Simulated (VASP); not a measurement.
Set up this calculation in VASP 6.6.1, as the native input.

```yaml
Task: single point
Functional: r2SCAN
Potentials_or_basis: VASP PAW PBE potentials, release 64 (Zn, S)
Cutoff: 520 eV
k_mesh: 8 × 8 × 4
Occupations: gaussian, width 0.05 eV
Spin: no spin polarisation
Dipole_correction: no
Further_INCAR_settings: ALGO = Normal; EDIFF = 1e-06; NBANDS = 26
```

Crystal: ZnS.

```
CELL_PARAMETERS angstrom
3.80573 0.00000 0.00000
-1.90286 3.29585 0.00000
0.00000 0.00000 6.24636
ATOMIC_POSITIONS crystal
Zn 0.33333 0.66667 0.00532
Zn 0.66667 0.33333 0.50532
S 0.33333 0.66667 0.37968
S 0.66667 0.33333 0.87968
```

These files were run (other wordings do the same):

POSCAR

```
ZnS
1.0
    3.8057251026      0.0000000000      0.0000000000
   -1.9028625513      3.2958546187      0.0000000000
    0.0000000000      0.0000000000      6.2463626872
Zn S
2 2
Direct
    0.3333333333      0.6666666667      0.0053219573
    0.6666666667      0.3333333333      0.5053219573
    0.3333333333      0.6666666667      0.3796780427
    0.6666666667      0.3333333333      0.8796780427
```

INCAR.step1

```
PREC = Accurate ; ENCUT = 520
ISMEAR = 0 ; SIGMA = 0.05
LREAL = False ; LASPH = True
NELM = 60 ; NBANDS = 26
GGA = PE ; ALGO = Normal
EDIFF = 1E-4 ; LWAVE = True
LCHARG = False
```

INCAR.step2

```
PREC = Accurate ; ENCUT = 520
EDIFF = 1E-6 ; ISMEAR = 0
SIGMA = 0.05 ; LREAL = False
LASPH = True ; NELM = 60
ALGO = Normal ; ISIF = 2
LWAVE = False ; LCHARG = False
METAGGA = R2SCAN ; LMIXTAU = True
NBANDS = 26 ; ISTART = 1
```

KPOINTS

```
regular mesh
0
Gamma
  8 8 4
```

Potentials or basis: VASP PAW PBE potentials, release 64 (Zn, S).

Launch:

```console
$ cat potpaw_PBE.64/Zn/POTCAR potpaw_PBE.64/S/POTCAR > POTCAR
$ cp INCAR.step1 INCAR
$ mpirun -np 1 vasp_std > vasp.out
$ cp INCAR.step2 INCAR
$ mpirun -np 1 vasp_std > vasp.out
```

It gave:

```
Pressure               : 0.1 GPa
Largest force          : 0.009 eV/Å
Band gap on the k mesh : 2.79 eV
```

Caveat: the PAW data sets were made with another functional, which shifts forces and pressure a little.

Run time: 4.1 min on 1 thread of Oxide Virtual Turin-like Processor (shared host), peak memory 0.19 GiB.
